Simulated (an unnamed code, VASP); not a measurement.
# One calculation of KMgF3, two programs

```xyz
5
Lattice="3.9859 0.0000 0.0000 0.0000 3.9859 0.0000 0.0000 0.0000 3.9859" Properties=species:S:1:pos:R:3 pbc="T T T"
K     1.9929    1.9929    1.9929
Mg    0.0000    0.0000    0.0000
F     1.9929    0.0000    0.0000
F     0.0000    1.9929    0.0000
F     0.0000    0.0000    1.9929
```

Alike in both runs: task relaxation of cell and atoms; functional PBE; dispersion D4; k mesh 6 × 6 × 6; no spin polarisation.

|  | VASP | unnamed code |
| --- | --- | --- |
| version | VASP 6.6.1 | unnamed code |
| potentials or method | VASP PAW PBE potentials, release 64 (K_sv, Mg, F), cutoff 600 eV | plane waves, PAW |
| occupations | gaussian, width 0.01 eV | fixed |
| valence electrons in the cell | 32 | 40 |

|  | VASP | unnamed code | unnamed code less VASP |
| --- | --- | --- | --- |
| relaxed volume (Å³/atom) | 13.04 | 13.14 | +0.102 |
| relaxed length of the cell vector where the two differ most in proportion (Å) | 4.025 | 4.035 | +0.0105 |

VASP's potentials hold 32 valence electrons a cell and the unnamed code's 40, so a difference there can come from the potentials and not from the codes.
